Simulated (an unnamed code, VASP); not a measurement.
**One calculation of SrMg, two programs**

```xyz
2
Lattice="3.9390 0.0000 0.0000 0.0000 3.9390 0.0000 0.0000 0.0000 3.9000" Properties=species:S:1:pos:R:3 pbc="T T T"
Sr    1.9695    1.9695    1.9500
Mg    0.0000    0.0000    0.0000
```

Change from the starting cell: equal xx and yy strain of +1 %.

Alike in both runs: task electric field gradients; functional LDA; k mesh 9 × 9 × 9; occupations fermi-dirac, width 0.05 eV; no spin polarisation.

|  | VASP | unnamed code |
| --- | --- | --- |
| version | VASP 6.6.1 | unnamed code |
| potentials or method | VASP PAW LDA potentials, release 64 (Sr_sv, Mg) | PAW with the unnamed code's default frozen-core files, scalar-relativistic |
| plane-wave cutoff (eV) | 520 | 420 |
| valence electrons in the cell | 12 | 20 |

VASP gave:

| Item | Value |
| --- | --- |
| pressure (GPa) | 2.6 |
| traceless stress, the component that is largest in VASP (GPa) | 0.12 |

Task: What did the unnamed code give for the same quantities?

Result: Pressure (GPa): 2.8; traceless stress, the component that is largest in VASP (GPa): 0.11.

LDA's correlation is that of Perdew and Zunger in VASP and of Perdew and Wang (1992) in the unnamed code. VASP's potentials hold 12 valence electrons a cell and the unnamed code's 20, so a difference there can come from the potentials and not from the codes.

Cost of the runs:

- unnamed code: 3.2 s of wall time on 1 thread of an Intel Xeon Platinum 8488C (Sapphire Rapids), started by `dft run input.yaml --threads 1 --pin off --max-ram 3072MiB --backend cpu --events-out ev --progress --plain --runs-dir out`.

Each run was timed once on a shared host, so it is rough. A run may also have computed things that aren't shown. The unnamed code was a development build.
